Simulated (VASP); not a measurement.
Set up this calculation in VASP 6.6.1, as the native input.

```yaml
Task: single point
Functional: PBE
Dispersion: D3(BJ)
Potentials_or_basis: VASP PAW PBE potentials, release 64 (Ta_pv, O)
Cutoff: 520 eV
k_mesh: 6 × 6 × 1
Occupations: gaussian, width 0.1 eV
Spin: no spin polarisation
Dipole_correction: yes
Further_INCAR_settings: ALGO = Normal; EDIFF = 1e-06; NBANDS = 45; NELMDL = -8
```

The structure of Ta6O lies in POSCAR:

```
Ta6O
1.0
    4.6456887172      0.0000000000      0.0000000000
   -2.3228443586      4.0232844472      0.0000000000
    0.0000000000      0.0000000000     21.4864870149
Ta O
6 1
Direct
    0.6666666667      0.3333333333      0.1861635174
    0.3333333333      0.6666666667      0.2302981048
    0.0000000000      0.0000000000      0.2744326921
    0.6666666667      0.3333333333      0.3174996272
    0.3333333333      0.6666666667      0.3562984635
    0.0000000000      0.0000000000      0.3949685683
    0.4444444444      0.1111111111      0.5345912064
```

These files were run (other wordings do the same):

INCAR

```
  ALGO = Normal
  DIPOL = 0.5 0.5 0.328
  EDIFF = 1E-6
  ENCUT = 520
  GGA = PE
  GGA_COMPAT = F
  IDIPOL = 3
  ISIF = 2
  ISMEAR = 0
  IVDW = 12
  LASPH = T
  LCHARG = F
  LDIPOL = T
  LREAL = F
  LWAVE = F
  NBANDS = 45
  NELM = 120
  NELMDL = -8
  PREC = Accurate
  SIGMA = 0.1
```

KPOINTS

```
k-points
0
Gamma
  6 6 1
```

Potentials or basis: VASP PAW PBE potentials, release 64 (Ta_pv, O).

Run with:

```bash
$ cat potpaw_PBE.64/Ta_pv/POTCAR potpaw_PBE.64/O/POTCAR > POTCAR
$ mpirun -np 1 vasp_std > vasp.out
```

It gave:

```json
{"Largest force": "1.926 eV/Å", "Band gap on the k mesh": "zero (bands 36 and 37 overlap by 0.07 eV)", "Dispersion energy per atom": "-0.331 eV"}
```

Caveat: spin-orbit coupling is left out, which moves the levels of the heavy elements.

Wall time 32 min on 1 thread of AMD EPYC 7R13 (shared host), peak memory 0.63 GiB.
